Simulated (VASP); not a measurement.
Wanted: the native input for a VASP 6.6.1 run.

- Task: single point
- Functional: RPBE
- Potentials or basis: VASP PAW PBE potentials, release 64 (Hf_pv, O)
- Cutoff: 520 eV
- k mesh: 5 × 5 × 6
- Occupations: fermi-dirac, width 0.05 eV
- Spin: no spin polarisation
- Dipole correction: no
- Further INCAR settings: ALGO = Normal; EDIFF = 1e-06; NBANDS = 56

The structure of HfO2 lies in POSCAR:

```
HfO2
1.0
    5.1611929265      0.0000000000      0.0000000000
    0.0000000000      5.3333391334      0.0000000000
    0.0000000000      0.0000000000      5.0320634890
Hf O
4 8
Direct
    0.2500235912      0.7809702079      0.2736187726
    0.7500235912      0.7190297921      0.7263812274
    0.7499764088      0.2190297921      0.2736187726
    0.2499764088      0.2809702079      0.7263812274
    0.2500480563      0.1301593035      0.0922953786
    0.7500480563      0.3698406965      0.9077046214
    0.7499519437      0.8698406965      0.0922953786
    0.2499519437      0.6301593035      0.9077046214
    0.0000000000      0.5000000000      0.4503271883
    0.5000000000      0.0000000000      0.5496728117
    0.0000000000      0.0000000000      0.5496248412
    0.5000000000      0.5000000000      0.4503751588
```

These files were run (other wordings do the same):

INCAR

```
SYSTEM = HfO2
PREC = Accurate ; ENCUT = 520
EDIFF = 1E-6 ; ISMEAR = -1
SIGMA = 0.05 ; LREAL = .False.
LASPH = .True. ; NELM = 60
ALGO = Normal ; ISIF = 2
LWAVE = .False. ; LCHARG = .False.
GGA = RP ; NBANDS = 56
```

KPOINTS

```
Automatic mesh
0
Gamma
  5 5 6
  0 0 0
```

Potentials or basis: VASP PAW PBE potentials, release 64 (Hf_pv, O).

Run with:

```bash
$ cat potpaw_PBE.64/Hf_pv/POTCAR potpaw_PBE.64/O/POTCAR > POTCAR
$ mpirun -np 1 vasp_std > vasp.out
```

Results of the run:

```
Pressure               : -3.0 GPa
Largest force          : 0.095 eV/Å
Band gap on the k mesh : 3.90 eV (least direct gap 4.07 eV)
```

Caveat: the PAW data sets were made with another functional, which shifts forces and pressure a little; spin-orbit coupling is left out, which moves the levels of the heavy elements.

Run time: 5.3 min on 1 thread of Intel(R) Xeon(R) Platinum 8488C (Sapphire Rapids), on a shared host, peak memory 0.36 GiB.
